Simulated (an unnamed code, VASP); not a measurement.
# ZrB: VASP beside the unnamed code

INCAR

```
SYSTEM = ZrB
  PREC = Accurate
  ENCUT = 520
  EDIFF = 1E-7
  ISMEAR = 0
  SIGMA = 0.1
  LREAL = .False.
  LASPH = .True.
  NELM = 80
  ALGO = Normal
  ISIF = 2
  LWAVE = .False.
  LCHARG = .False.
  GGA = PS
  NBANDS = 23
```

KPOINTS

```
regular mesh
0
Gamma
  16 16 12
  0 0 0
```

The input POSCAR:

```
ZrB
1.0
    2.4311025527      2.4311025527      0.0000000000
   -2.4311025527      2.4311025527      0.0000000000
    0.0000000000      0.0000000000      5.1539374118
Zr B
2 2
Direct
    0.0000000000      0.0000000000      0.0000000000
    0.5000000000      0.5000000000      0.5000000000
    0.5000000000      0.5000000000      0.0000000000
    0.0000000000      0.0000000000      0.5000000000
```

Input for the unnamed code:

```yaml
crystal:
  lattice:
    - [2.4311025527, 2.4311025527, 0.0]
    - [-2.4311025527, 2.4311025527, 0.0]
    - [0.0, 0.0, 5.1539374118]
  atoms:
    - { symbol: Zr, position: [0.0, 0.0, 0.0] }
    - { symbol: Zr, position: [0.5, 0.5, 0.5] }
    - { symbol: B, position: [0.5, 0.5, 0.0] }
    - { symbol: B, position: [0.0, 0.0, 0.5] }
basis:
  ecutwfc: 420
kpoints:
  mp_grid: { grid: [16, 16, 12] }
hamiltonian:
  xc: pbesol
scf:
  occupations: { method: gaussian, width: 0.1 }
output:
  forces: true
  stress: true
  eigenvalues: true
```

Change from the starting cell: strain along c alone, the other axes held, atoms relaxed: +6.0 %.

Alike in both runs: task single point; functional PBEsol; k mesh 16 × 16 × 12; occupations gaussian, width 0.1 eV; no spin polarisation.

```csv
,VASP,unnamed code
version,VASP 6.6.1,unnamed code
potentials or method,"VASP PAW PBE potentials, release 64 (Zr_sv, B), cutoff 520 eV","scalar-relativistic, plane waves, PAW"
valence electrons in the cell,30,30
```

The unnamed code gave:

- gap on the k mesh at the Fermi level (eV): none
- pressure (GPa): -7.9
- traceless stress, the component that is largest in VASP (GPa): -9.64

**Question.** What did VASP give for the same quantities?

**Answer.** gap on the k mesh at the Fermi level (eV): none; pressure (GPa): -7.7; traceless stress, the component that is largest in VASP (GPa): -9.70.

VASP's potentials were made for PBE, not for PBEsol. A gap of «none» marks a metal or a gap that the smearing closes. The functional is the same, so the differences come from potentials, cutoffs and numerics.

How long it took:

|  | VASP | unnamed code |
| --- | --- | --- |
| wall time | not given | 13 s |
| run on | 1 core | 1 thread |
| processor | Intel Xeon 6975P-C (Granite Rapids) | Arm Neoverse V2 |
| launch command | `mpirun -np 1 vasp_std > vasp.out` | `dft run input.yaml --threads 1 --pin off --max-ram 2560MiB --backend cpu --events-out ev --progress --plain --runs-dir out` |

Each time is that of a single run on a host shared with other jobs, which can slow it. A time includes anything else that the run computed. The unnamed code was a development build. These times show the scale of the cost.
